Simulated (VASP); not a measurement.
# WSeS in VASP: further runs, part 2 of 2

VASP 6.6.1. The steps go on from the part before.

## (4) Single point, PBE+D3(BJ)

This run uses another cell than the first one.

The input, INCAR:

```
SYSTEM = WSeS
  ALGO = Normal
  DIPOL = 0.5 0.5 0.500
  EDIFF = 1E-6
  ENCUT = 400
  GGA = PE
  GGA_COMPAT = .FALSE.
  IDIPOL = 3
  ISIF = 2
  ISMEAR = 0
  IVDW = 12
  LASPH = .TRUE.
  LCHARG = .FALSE.
  LDIPOL = .TRUE.
  LREAL = .FALSE.
  LWAVE = .FALSE.
  NBANDS = 20
  NELM = 120
  NELMDL = -8
  PREC = Accurate
  SIGMA = 0.02
```

The input, KPOINTS:

```
k-points
0
G
  12 12 1
  0 0 0
```

The input, POSCAR:

```
WSeS
1.0
    3.3070000000      0.0000000000      0.0000000000
   -1.6535000000      2.8639460103      0.0000000000
    0.0000000000      0.0000000000     32.0000000000
W S Se
1 1 1
Direct
    0.0000000000      0.0000000000      0.5016893361
    0.3333333333      0.6666666667      0.5473805488
    0.3333333333      0.6666666667      0.4507867988
```

Potentials or basis: VASP PAW PBE potentials, release 64 (W_sv, S, Se).

Command:

```sh
> cat potpaw_PBE.64/W_sv/POTCAR potpaw_PBE.64/S/POTCAR potpaw_PBE.64/Se/POTCAR > POTCAR
> mpirun -np 1 vasp_std > vasp.out
```

OUTCAR:

```text
SYSTEM = WSeS
   EDIFF = 1E-6
   ENCUT = 400
   GGA = PE
   ISIF = 2
   ISMEAR = 0
   IVDW = 12
   LASPH = .TRUE.
   LREAL = .FALSE.
   NELM = 120
   NELMDL = -8
   PREC = Accurate
 IVDW          = 12

 ion  position               nearest neighbor table
   1  0.000  0.000  0.502-   2 2.40   2 2.40   2 2.40   3 2.51   3 2.51   3 2.51
   2  0.333  0.667  0.547-   1 2.40   1 2.40   1 2.40
   3  0.333  0.667  0.451-   1 2.51   1 2.51   1 2.51

  LATTYP: Found a hexagonal cell.
 ALAT       =     3.3070000000
 C/A-ratio  =     9.6764439069

  Lattice vectors:

 A1 = (   3.3070000000,   0.0000000000,   0.0000000000)
 A2 = (  -1.6535000000,   2.8639460103,   0.0000000000)
 A3 = (   0.0000000000,   0.0000000000,  32.0000000000)

Analysis of symmetry for initial positions (statically):
=====================================================================
 Subroutine PRICEL returns:
 Original cell was already a primitive cell.

 Routine SETGRP: Setting up the symmetry group for a
 hexagonal supercell.

 Subroutine GETGRP returns: Found  6 space group operations
 (whereof  6 operations were pure point group operations)
 out of a pool of 24 trial point group operations.

The static configuration has the point symmetry C_3v.

Analysis of symmetry for dynamics (positions and initial velocities):
=====================================================================
 Subroutine PRICEL returns:
 Original cell was already a primitive cell.

 Routine SETGRP: Setting up the symmetry group for a
 hexagonal supercell.

 Subroutine GETGRP returns: Found  6 space group operations
 (whereof  6 operations were pure point group operations)
 out of a pool of 24 trial point group operations.

The dynamic configuration has the point symmetry C_3v.

 Subroutine INISYM returns: Found  6 space group operations
 (whereof  6 operations are pure point group operations),
 and found     1 'primitive' translations

----------------------------------------------------------------------------------------

                                     Primitive cell
[... 112 lines left out ...]
   GGA     = PE    functional components
   LHFCALC =     F    Hartree Fock is set to
   AEXX    =    0.0000 exact exchange contribution
   IVDW    =    12    specifies the selected vdW correction
   LEPSILON=     F    determine dielectric tensor
   LRPA    =     F    only Hartree local field effects (RPA)
 non-spin polarized calculation
 Gauss-broadening in eV      SIGMA  =   0.02
  energy-cutoff  :      400.00
  volume of cell :      303.07
 maximum number of plane-waves:      5625
 NGX is ok and might be reduce to    24
   NGX = 11   NGY = 11   NGZ =105

 number of electron      25.9999997 magnetization

 dipolmoment           0.000000      0.000000      0.034116 electrons x Angstroem

 Free energy of the ion-electron system (eV)
  ---------------------------------------------------
  ext. energy  EPLUGINS =         0.00000000
  ---------------------------------------------------
  free energy    TOTEN  =       -22.52290549 eV

  energy without entropy =      -22.52290549  energy(sigma->0) =      -22.52290549

 E-fermi :  -2.7218     XC(G=0):  -2.4134

 val. band max:       -2.9894593863   @ k =   0.0000   0.0000   0.0000
 cond. band min:      -2.0127724497   @ k =   0.3333   0.3333   0.0000
 fundamental gap:      0.9766869366
 Fermi energy:        -2.7218390466

 k-point     1 :       0.0000    0.0000    0.0000
  band No.  band energies     occupation
      1     -77.3344      2.00000
      2     -41.5452      2.00000
      3     -41.4895      2.00000
      4     -41.4895      2.00000
      5     -18.1032      2.00000
      6     -16.3768      2.00000
[... 426 lines left out ...]
     19       3.3291      0.00000
     20       5.8534      0.00000

------------------------ aborting loop because EDIFF is reached ----------------------------------------

 vacuum level on the upper side and lower side of the slab       (xc-potential included)         0.309        -0.330

 Edisp (eV)   -0.93643

 E8    (eV) :    -0.4338

  FORCE on cell =-STRESS in cart. coord.  units (eV):
  Direction    XX          YY          ZZ          XY          YZ          ZX
  --------------------------------------------------------------------------------------
  -------------------------------------------------------------------------------------
  Total      -1.05723    -1.05723     3.34596     0.00000     0.00000     0.00000
  in kB      -5.58893    -5.58893    17.68816     0.00000     0.00000     0.00000
  external pressure =        2.17 kB  Pullay stress =        0.00 kB

 VOLUME and BASIS-vectors are now :
 -----------------------------------------------------------------------------
  energy-cutoff  :      400.00
  volume of cell :      303.07
      direct lattice vectors                 reciprocal lattice vectors
     3.307000000  0.000000000  0.000000000     0.302388872  0.174584297  0.000000000
    -1.653500000  2.863946010  0.000000000     0.000000000  0.349168593  0.000000000
     0.000000000  0.000000000 32.000000000     0.000000000  0.000000000  0.031250000

 POSITION                                       TOTAL-FORCE (eV/Angst)
 -----------------------------------------------------------------------------------
      0.00000      0.00000     16.05406         0.000000     -0.000000      0.152280
     -0.00000      1.90930     17.51618         0.000000     -0.000000      1.010771
     -0.00000      1.90930     14.42518        -0.000000      0.000000     -1.163052
 -----------------------------------------------------------------------------------
    total drift:                                0.000000     -0.000000      0.000733

  FREE ENERGIE OF THE ION-ELECTRON SYSTEM (eV)
  ---------------------------------------------------
  free  energy   TOTEN  =       -23.4593323893 eV

  energy  without entropy=      -23.4593323893  energy(sigma->0) =      -23.45933239

 vacuum level on the upper side and lower side of the slab         2.553         1.902
```

OSZICAR:

```text
N       E                     dE             d eps       ncg     rms          rms(c)
DAV:   1     0.152347241422E+03    0.15235E+03   -0.11431E+04   952   0.781E+02
DAV:   2    -0.832295860180E+01   -0.16067E+03   -0.15589E+03  1084   0.190E+02
DAV:   3    -0.235429070460E+02   -0.15220E+02   -0.15168E+02  1092   0.594E+01
[... 17 lines left out ...]
DAV:  21    -0.225228788995E+02   -0.24310E-04   -0.50598E-07   852   0.283E-03    0.191E-03
DAV:  22    -0.225228940867E+02   -0.15187E-04   -0.20947E-07   780   0.144E-03    0.120E-03
DAV:  23    -0.225229012506E+02   -0.71638E-05   -0.20202E-07   792   0.153E-03    0.302E-04
DAV:  24    -0.225229048365E+02   -0.35860E-05   -0.75702E-08   684   0.709E-04    0.208E-04
DAV:  25    -0.225229054878E+02   -0.65126E-06   -0.66671E-09   600   0.299E-04
   1 F= -.23459332E+02 E0= -.23459332E+02  d E =-.135820E-81
```

stdout:

```text
POSCAR found type information on POSCAR W S Se
 POSCAR found :  3 types and       3 ions
 scaLAPACK will be used
 LDA part: xc-table for (Slater+PW92), standard interpolation
 POSCAR, INCAR and KPOINTS ok, starting setup
 FFT: planning ... GRIDC
 FFT: planning ... GRID_SOFT
 FFT: planning ... GRID
 WAVECAR not read
 entering main loop
```

Wall time 3.7 min (1 thread of Intel Xeon 8481C, shared host); peak memory 0.38 GiB.

What came out:

```
Free energy                : -23.4593 eV
Largest force              : 1.163 eV/Å
Band gap on the k mesh     : 0.98 eV (least direct gap 1.37 eV)
Dispersion energy per atom : -0.312 eV
```

Forces in eV/Å, atoms in the order of the input:
```
W    0.000  0.000  0.152
S    0.000  0.000  1.011
Se   0.000  0.000 -1.163
```

Caveat: spin-orbit coupling is left out, which moves the levels of the heavy elements.

## (5) Single point, PBE+D3(BJ)

This run uses another cell than the first one.

The input, INCAR:

```
SYSTEM = WSeS
PREC     = Accurate       ! precision mode
ENCUT    = 400            ! plane-wave cutoff, eV
EDIFF    = 1E-6           ! SCF threshold, eV
ISMEAR   = 0              ! smearing method
SIGMA    = 0.02           ! smearing width, eV
LREAL    = .False.        ! projectors in reciprocal space
LASPH    = .True.         ! aspherical terms in the spheres
NELM     = 120            ! most SCF steps
ALGO     = Normal         ! electronic algorithm
ISIF     = 2              ! what is computed and relaxed
LWAVE    = .False.        ! write WAVECAR
LCHARG   = .False.        ! write CHGCAR
LDIPOL   = .True.       
IDIPOL   = 3            
DIPOL    = 0.5 0.5 0.500
GGA      = PE             ! functional
IVDW     = 12             ! dispersion correction
NBANDS   = 20             ! bands
GGA_COMPAT= .False.      
NELMDL   = -8
```

The input, KPOINTS:

```
regular mesh
0
Gamma
  12 12 1
  0 0 0
```

The input, POSCAR:

```
WSeS
1.0
    3.0930000000      0.0000000000      0.0000000000
   -1.5465000000      2.6786165739      0.0000000000
    0.0000000000      0.0000000000     32.0000000000
W S Se
1 1 1
Direct
    0.0000000000      0.0000000000      0.5016893361
    0.3333333333      0.6666666667      0.5473805488
    0.3333333333      0.6666666667      0.4507867988
```

Command:

```sh
> cat potpaw_PBE.64/W_sv/POTCAR potpaw_PBE.64/S/POTCAR potpaw_PBE.64/Se/POTCAR > POTCAR
> mpirun -np 1 vasp_std > vasp.out
```

Run time: 1.9 min. Hardware: 1 thread of Intel Xeon 8481C, shared host; peak memory 0.31 GiB.

It converged, with:

| Quantity | Value |
| --- | --- |
| Free energy | -23.0187 eV |
| Largest force | 3.168 eV/Å |
| Band gap on the k mesh | 2.07 eV |
| Dispersion energy per atom | -0.359 eV |

Forces on the atoms (eV/Å):
```
W    0.000  0.000  0.154
S    0.000  0.000  3.014
Se   0.000  0.000 -3.168
```

Levels at points of the mesh, in eV from the valence-band top:
```csv
k point,band 9,band 10,band 11,band 12,band 13,band 14,band 15,band 16,band 17,band 18
"(0.00, 0.00, 0.00)",-3.06,-2.37,-1.34,-1.34,-0.10,3.50,3.50,3.99,3.99,4.63
"(0.50, 0.00, 0.00)",-4.73,-3.59,-2.16,-0.95,-0.86,3.28,3.55,4.40,5.43,5.56
```

Caveat: spin-orbit coupling is left out, which moves the levels of the heavy elements.

## (6) Single point, PBE+D3(BJ)

The input, INCAR:

```
  PREC = Accurate
  ENCUT = 400
  EDIFF = 1E-6
  ISMEAR = 0
  SIGMA = 0.02
  LREAL = False
  LASPH = True
  NELM = 120
  ALGO = Normal
  ISIF = 2
  LWAVE = False
  LCHARG = True
  LDIPOL = True
  IDIPOL = 3
  DIPOL = 0.5 0.5 0.500
  GGA = PE
  IVDW = 12
  LELF = True
  LVHAR = True
  LVACPOTAV = True
  NBANDS = 20
  GGA_COMPAT = False
  NELMDL = -8
```

The input, KPOINTS:

```
regular mesh
0
Gamma
  12 12 1
```

The input, POSCAR:

```
WSeS
1.0
    3.2220000000      0.0000000000      0.0000000000
   -1.6110000000      2.7903338510      0.0000000000
    0.0000000000      0.0000000000     32.0000000000
W S Se
1 1 1
Direct
    0.0000000000      0.0000000000      0.5019759505
    0.3333333333      0.6666666667      0.5526930488
    0.3333333333      0.6666666667      0.4454742988
```

Potentials or basis: VASP PAW PBE potentials, release 64 (W_sv, S, Se).

Command:

```sh
> cat potpaw_PBE.64/W_sv/POTCAR potpaw_PBE.64/S/POTCAR potpaw_PBE.64/Se/POTCAR > POTCAR
> mpirun -np 1 vasp_std > vasp.out
```

Wall time 1.7 min (1 thread of Intel Xeon 8481C, shared host); peak memory 0.39 GiB.

Results (log left out):

- Free energy: -23.4586 eV
- Largest force: 1.383 eV/Å
- Band gap on the k mesh: 1.49 eV (least direct gap 1.98 eV)
- Dispersion energy per atom: -0.318 eV

Forces on the atoms (eV/Å):
```
W    0.000  0.000  0.005
S    0.000  0.000 -1.383
Se   0.000  0.000  1.379
```

Levels at points of the mesh, in eV from the valence-band top:
```tsv
k point	band 10	band 11	band 12	band 13	band 14	band 15	band 16	band 17
(0.00, 0.00, 0.00)	-2.25	-0.90	-0.90	-0.46	2.81	2.81	3.03	3.03
(0.50, 0.00, 0.00)	-2.87	-2.39	-0.98	-0.76	2.77	2.82	3.65	4.19
```

Caveat: spin-orbit coupling is left out, which moves the levels of the heavy elements.

## (7) Overview

| cell | gap on the mesh (eV) | largest force (eV/Å) |
| --- | --- | --- |
| a = 3.222, b = 3.222, c = 32.000 Å, angles 90.0, 90.0, 120.0°, 3 atoms, atomic positions A | 1.59 | 0.95 |
| a = 3.136, b = 3.136, c = 32.000 Å, angles 90.0, 90.0, 120.0°, 3 atoms, atomic positions B | 1.89 | 2.70 |
| a = 3.307, b = 3.307, c = 32.000 Å, angles 90.0, 90.0, 120.0°, 3 atoms, atomic positions B | 0.98 | 1.16 |
| a = 3.093, b = 3.093, c = 32.000 Å, angles 90.0, 90.0, 120.0°, 3 atoms, atomic positions B | 2.07 | 3.17 |
| a = 3.222, b = 3.222, c = 32.000 Å, angles 90.0, 90.0, 120.0°, 3 atoms, atomic positions C | 1.49 | 1.38 |

Alike in all rows: task single point; level PBE+D3(BJ); potentials or basis VASP PAW PBE potentials, release 64 (W_sv, S, Se); no spin polarisation; k mesh 12 × 12 × 1; cutoff (eV) 400; smearing gaussian 0.02 eV.

Caveats: spin-orbit coupling is left out, which moves the levels of the heavy elements.

Absolute energies hang on the potentials; compare differences alone.
